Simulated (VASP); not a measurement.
# Si4Cl (F-43m) in VASP: notebook

The runs below take Si4Cl through relaxation of cell and atoms, single point, with PBE.

Program: VASP 6.6.1. These are calculated values, not measurements. Logs are shortened: lines on timing, memory, paths and dates and some standing lists are left out, and cuts for length are marked.

### Step 1. The cell of the first run

The structure is cubic, space group F-43m (No. 216). Conventional cell: a = 9.413 Å, b = 9.413 Å, c = 9.413 Å, α = 90.00°, β = 90.00°, γ = 90.00°. Within 2.8 Å of Si (site symmetry 2mm) lie 1 Cl at 2.14 Å and 1 Si at 2.57 Å. Si (site symmetry -43m) has 16 Si at 3.33 to 4.08 Å and 4 Cl at 4.08 Å within 4.4 Å. Si (site symmetry -43m) has 6 Si at 2.57 Å within 3.4 Å. Cl (site symmetry -43m) has 6 Si at 2.14 Å within 2.8 Å. Within 4.4 Å of Cl (site symmetry -43m) lie 16 Si at 3.33 to 4.08 Å and 4 Cl at 4.08 Å.

The cell was generated, and may not be a known phase.

### Step 2. Relaxation of cell and atoms, PBE

Contents of INCAR:

```
SYSTEM = Si4Cl
PREC = Accurate ; ENCUT = 500
EDIFF = 1E-7 ; ISMEAR = 0
SIGMA = 0.2 ; LREAL = .False.
LASPH = .True. ; NELM = 120
ALGO = Normal ; ISIF = 3
LWAVE = .False. ; LCHARG = .False.
GGA = PE ; IBRION = 2
NSW = 36 ; EDIFFG = -0.08
GGA_COMPAT = .False. ; NELMIN = 4
```

Contents of KPOINTS:

```
regular mesh
0
Gamma
  3 3 3
  0 0 0
```

Contents of POSCAR:

```
Si4Cl
1.0
    0.0000000000      4.7062522900      4.7062522900
    4.7062522900      0.0000000000      4.7062522900
    4.7062522900      4.7062522900      0.0000000000
Si Cl
8 2
Direct
    0.7725493900      0.2274506100      0.2274506100
    0.2274506100      0.7725493900      0.7725493900
    0.2274506100      0.7725493900      0.2274506100
    0.7725493900      0.2274506100      0.7725493900
    0.2274506100      0.2274506100      0.7725493900
    0.7725493900      0.7725493900      0.2274506100
    0.7500000000      0.7500000000      0.7500000000
    0.5000000000      0.5000000000      0.5000000000
    0.0000000000      0.0000000000      0.0000000000
    0.2500000000      0.2500000000      0.2500000000
```

Potentials or basis: VASP PAW PBE potentials, release 64 (Si, Cl).

Run with:

```
> cat potpaw_PBE.64/Si/POTCAR potpaw_PBE.64/Cl/POTCAR > POTCAR
> mpirun -np 1 vasp_std > vasp.out
```

OUTCAR:

```text
SYSTEM = Si4Cl
   PREC = Accurate
   ENCUT = 500
   EDIFF = 1E-7
   ISMEAR = 0
   LREAL = .False.
   LASPH = .True.
   NELM = 120
   ISIF = 3
   GGA = PE
   IBRION = 2
   NSW = 36
   EDIFFG = -0.08
   NELMIN = 4

 ion  position               nearest neighbor table
   1  0.773  0.227  0.227-   9 2.14   8 2.57   5 3.03   6 3.03   3 3.03   4 3.03
   2  0.227  0.773  0.773-   9 2.14   8 2.57   5 3.03   6 3.03   3 3.03   4 3.03
   3  0.227  0.773  0.227-   9 2.14   8 2.57   5 3.03   6 3.03   1 3.03   2 3.03
   4  0.773  0.227  0.773-   9 2.14   8 2.57   5 3.03   6 3.03   1 3.03   2 3.03
   5  0.227  0.227  0.773-   9 2.14   8 2.57   3 3.03   4 3.03   1 3.03   2 3.03
   6  0.773  0.773  0.227-   9 2.14   8 2.57   3 3.03   4 3.03   1 3.03   2 3.03
   7  0.750  0.750  0.750-
   8  0.500  0.500  0.500-   1 2.57   2 2.57   3 2.57   4 2.57   5 2.57   6 2.57
   9  0.000  0.000  0.000-   1 2.14   2 2.14   3 2.14   4 2.14   5 2.14   6 2.14
  10  0.250  0.250  0.250-

  LATTYP: Found a face centered cubic cell.
 ALAT       =     9.4125045800

  Lattice vectors:

 A1 = (   0.0000000000,   4.7062522900,   4.7062522900)
 A2 = (   4.7062522900,   0.0000000000,   4.7062522900)
 A3 = (   4.7062522900,   4.7062522900,   0.0000000000)

Analysis of symmetry for initial positions (statically):
=====================================================================
 Subroutine PRICEL returns:
 Original cell was already a primitive cell.

 Routine SETGRP: Setting up the symmetry group for a
 face centered cubic supercell.

 Subroutine GETGRP returns: Found 24 space group operations
 (whereof 24 operations were pure point group operations)
 out of a pool of 48 trial point group operations.

The static configuration has the point symmetry T_d .

Analysis of symmetry for dynamics (positions and initial velocities):
=====================================================================
 Subroutine PRICEL returns:
 Original cell was already a primitive cell.

 Routine SETGRP: Setting up the symmetry group for a
 face centered cubic supercell.

 Subroutine GETGRP returns: Found 24 space group operations
 (whereof 24 operations were pure point group operations)
 out of a pool of 48 trial point group operations.

The dynamic configuration has the point symmetry T_d .

 Subroutine INISYM returns: Found 24 space group operations
 (whereof 24 operations are pure point group operations),
 and found     1 'primitive' translations

----------------------------------------------------------------------------------------

                                     Primitive cell

[... 91 lines left out ...]
   ISIF   =      3    stress and relaxation
   ISYM   =      2    0-nonsym 1-usesym 2-fastsym
   POTIM  = 0.5000    time-step for ionic-motion
   TEBEG  =    0.0;   TEEND  =   0.0 temperature during run
   PSTRESS=    0.0 pullay stress
   NELECT =      46.0000    total number of electrons
   NUPDOWN=      -1.0000    fix difference up-down
   EMIN   =  10.00;   EMAX   =-10.00  energy-range for DOS
   EFERMI =   0.00;   METHOD = LEGACY
   ISMEAR =     0;   SIGMA  =   0.20  broadening in eV -4-tet -1-fermi 0-gaus
   EFERMI_NEDOS =   21; number of points for ismear=-14 and -15
   IALGO  =     38    algorithm
   IMIX   =      4    mixing-type and parameters
     AMIX     =   0.40;   BMIX     =  1.00
     AMIX_MAG =   1.60;   BMIX_MAG =  1.00
  volume/ion in A,a.u.               =      20.85       140.69
  Fermi-wavevector in a.u.,A,eV,Ry     =   0.989256  1.869424 13.315048  0.978628
  Thomas-Fermi vector in A             =   2.120842
   LORBIT       =      0    0 simple, 1 ext, 2 COOP (PROOUT), +10 PAW based schemes
   GGA     = PE    functional components
   LHFCALC =     F    Hartree Fock is set to
   AEXX    =    0.0000 exact exchange contribution
   IVDW    =     0    specifies the selected vdW correction
   LEPSILON=     F    determine dielectric tensor
   LRPA    =     F    only Hartree local field effects (RPA)
 conjugate gradient relaxation of ions
 non-spin polarized calculation
 Gauss-broadening in eV      SIGMA  =   0.20
  energy-cutoff  :      500.00
  volume of cell :      208.48
 maximum number of plane-waves:      5303
 NGX is ok and might be reduce to    50

--------------------------------------- Ionic step        1  -------------------------------------------

 number of electron      45.9999995 magnetization

 Free energy of the ion-electron system (eV)
  ---------------------------------------------------
  ext. energy  EPLUGINS =         0.00000000
  ---------------------------------------------------
  free energy    TOTEN  =       -33.18424271 eV

  energy without entropy =      -33.05066471  energy(sigma->0) =      -33.11745371

------------------------ aborting loop because EDIFF is reached ----------------------------------------

  FORCE on cell =-STRESS in cart. coord.  units (eV):
  Direction    XX          YY          ZZ          XY          YZ          ZX
  --------------------------------------------------------------------------------------
  -------------------------------------------------------------------------------------
  Total        2.8322905      2.8322905      2.8322905     -0.0000000     -0.0000000     -0.0000000
  in kB       21.7667091     21.7667091     21.7667091     -0.0000000     -0.0000000     -0.0000000
  external PRESSURE =      21.7667091 kB  Pullay stress =       0.0000000 kB
[... 75 lines left out ...]
--------------------------------------- Ionic step        3  -------------------------------------------

 number of electron      46.0000007 magnetization

 E-fermi :   4.8828     XC(G=0):  -9.2879

 val. band max:        4.8816248917   @ k =   0.0000   0.0000   0.0000
 cond. band min:       4.9106014333   @ k =   0.3333   0.0000   0.0000
 fundamental gap:      0.0289765416
 Fermi energy:         4.8828034317

 k-point     1 :       0.0000    0.0000    0.0000
  band No.  band energies     occupation
      1     -13.9047      2.00000
      2     -10.0709      2.00000
      3      -5.9304      2.00000
      4      -4.3056      2.00000
      5      -4.3056      2.00000
      6      -4.3056      2.00000
[... 248 lines left out ...]
--------------------------------------- Ionic step        6  -------------------------------------------

 number of electron      45.9999994 magnetization

 Free energy of the ion-electron system (eV)
  ---------------------------------------------------
  ext. energy  EPLUGINS =         0.00000000
  ---------------------------------------------------
  free energy    TOTEN  =       -35.51563003 eV

  energy without entropy =      -35.34685998  energy(sigma->0) =      -35.43124501

 E-fermi :   3.9872     XC(G=0):  -8.8762

 val. band max:        3.9363209308   @ k =  -0.3333   0.3333   0.0000
 cond. band min:       4.0003107619   @ k =  -0.3333   0.3333   0.0000
 fundamental gap:      0.0639898311
 Fermi energy:         3.9871769544

 k-point     1 :       0.0000    0.0000    0.0000
  band No.  band energies     occupation
      1     -12.6072      2.00000
      2     -10.6646      2.00000
      3      -7.4712      2.00000
      4      -4.0498      2.00000
      5      -4.0498      2.00000
      6      -4.0498      2.00000
[... 154 lines left out ...]
  FREE ENERGIE OF THE ION-ELECTRON SYSTEM (eV)
  ---------------------------------------------------
  free  energy   TOTEN  =       -35.5156300283 eV

  energy  without entropy=      -35.3468599848  energy(sigma->0) =      -35.43124501

 reached required accuracy - stopping structural energy minimisation
```

Run time: 4.3 min. Hardware: 1 thread of Intel Xeon 8481C, shared host; peak memory 0.35 GiB.

Results:

```yaml
Free_energy: -35.5156 eV
Relaxed_volume: 24.45 Å³/atom
Relaxed_cell: a = 7.019 Å, b = 7.019 Å, c = 7.019 Å, α = 60.00°, β = 60.00°, γ = 60.00°
Space_group_after_relaxing_to_0.1_Å: F-43m (No. 216)
Energy_gained_by_relaxing: 233.1 meV/atom
Ionic_steps: 6
Pressure_after_relaxing: -0.1 GPa
Largest_force_after_relaxing: 0.054 eV/Å
Band_gap_on_the_k_mesh: zero (bands 23 and 24 overlap by 1.42 eV)
```

Forces on the atoms (eV/Å):
```
Si   0.054  0.000  0.000
Si  -0.054  0.000  0.000
Si   0.000  0.054  0.000
Si   0.000 -0.054  0.000
Si   0.000  0.000  0.054
Si   0.000  0.000 -0.054
Si   0.000  0.000  0.000
Si   0.000  0.000  0.000
Cl   0.000  0.000  0.000
Cl   0.000  0.000  0.000
```

Step by step:
| step | energy change (eV) | largest force (eV/Å) | pressure (GPa) | volume (Å³) |
| --- | --- | --- | --- | --- |
| 1 | 0.0000 | 2.4352 | 2.18 | 208.48 |
| 2 | -1.2503 | 1.2091 | -0.87 | 217.14 |
| 3 | -1.7590 | 0.8658 | -1.11 | 224.08 |
| 4 | -2.3220 | 0.0283 | 0.57 | 238.39 |
| 5 | -2.3214 | 0.0973 | 0.67 | 239.01 |
| 6 | -2.3314 | 0.0535 | -0.09 | 244.50 |

Final structure:
```yaml
crystal:
  lattice:
    - [0.00000, 4.96307, 4.96307]
    - [4.96307, 0.00000, 4.96307]
    - [4.96307, 4.96307, 0.00000]
  atoms:
    - { symbol: Si, position: [0.73087, 0.26913, 0.26913] }
    - { symbol: Si, position: [0.26913, 0.73087, 0.73087] }
    - { symbol: Si, position: [0.26913, 0.73087, 0.26913] }
    - { symbol: Si, position: [0.73087, 0.26913, 0.73087] }
    - { symbol: Si, position: [0.26913, 0.26913, 0.73087] }
    - { symbol: Si, position: [0.73087, 0.73087, 0.26913] }
    - { symbol: Si, position: [0.75000, 0.75000, 0.75000] }
    - { symbol: Si, position: [0.50000, 0.50000, 0.50000] }
    - { symbol: Cl, position: [0.00000, 0.00000, 0.00000] }
    - { symbol: Cl, position: [0.25000, 0.25000, 0.25000] }
```

Caveat: the k points lie up to 0.37 Å⁻¹ apart in the final cell, too coarse for converged energies and pressures of a metal; the volume moved by over 15 % at a fixed basis, so the end points are rough; the relaxation stopped at a loose force limit of 0.08 eV/Å, so its end isn't a converged minimum.

### Step 3. Single point, PBE

This run uses another cell than the first one, of 24.54 Å³/atom.

Contents of INCAR:

```
SYSTEM = Si4Cl
PREC = Accurate ; ENCUT = 500
EDIFF = 1E-6 ; ISMEAR = 0
SIGMA = 0.2 ; LREAL = .False.
LASPH = .True. ; NELM = 120
ALGO = Normal ; ISIF = 2
LWAVE = .False. ; LCHARG = .True.
GGA = PE ; LELF = .True.
LVHAR = .True. ; NBANDS = 34
GGA_COMPAT = .False.
```

Contents of KPOINTS:

```
Automatic mesh
0
Gamma
  3 3 3
  0 0 0
```

Contents of POSCAR:

```
Si4Cl
1.0
    0.0000000000      4.9688322568      4.9688322568
    4.9688322568      0.0000000000      4.9688322568
    4.9688322568      4.9688322568      0.0000000000
Si Cl
8 2
Direct
    0.7299062541      0.2700937459      0.2700937459
    0.2700937459      0.7299062541      0.7299062541
    0.2700937459      0.7299062541      0.2700937459
    0.7299062541      0.2700937459      0.7299062541
    0.2700937459      0.2700937459      0.7299062541
    0.7299062541      0.7299062541      0.2700937459
    0.7500000000      0.7500000000      0.7500000000
    0.5000000000      0.5000000000      0.5000000000
    0.0000000000      0.0000000000      0.0000000000
    0.2500000000      0.2500000000      0.2500000000
```

Potentials or basis: VASP PAW PBE potentials, release 64 (Si, Cl).

Run with:

```
> cat potpaw_PBE.64/Si/POTCAR potpaw_PBE.64/Cl/POTCAR > POTCAR
> mpirun -np 1 vasp_std > vasp.out
```

It took 56 s on 1 thread of Intel Xeon 8481C, shared host; peak memory 0.38 GiB.

It converged, with:

```yaml
Free_energy: -35.5238 eV
Pressure: 0.0 GPa
Largest_force: 0.026 eV/Å
Band_gap_on_the_k_mesh: zero (bands 23 and 24 overlap by 1.40 eV)
```

Forces on the atoms (eV/Å):
```
Si  -0.026  0.000  0.000
Si   0.026  0.000  0.000
Si   0.000 -0.026  0.000
Si   0.000  0.026  0.000
Si   0.000  0.000 -0.026
Si   0.000  0.000  0.026
Si   0.000  0.000  0.000
Si   0.000  0.000  0.000
Cl   0.000  0.000  0.000
Cl   0.000  0.000  0.000
```

Levels at points of the mesh, in eV from the Fermi level:
```
           k point  band 20  band 21  band 22  band 23  band 24  band 25
(0.00, 0.00, 0.00)    -0.22    -0.22    -0.22     1.35     1.35     1.35
```

Caveat: the k points lie up to 0.37 Å⁻¹ apart, too coarse for converged energies and pressures of a metal.

The gap in the log of VASP goes by the Fermi energy; the results here count the filled bands.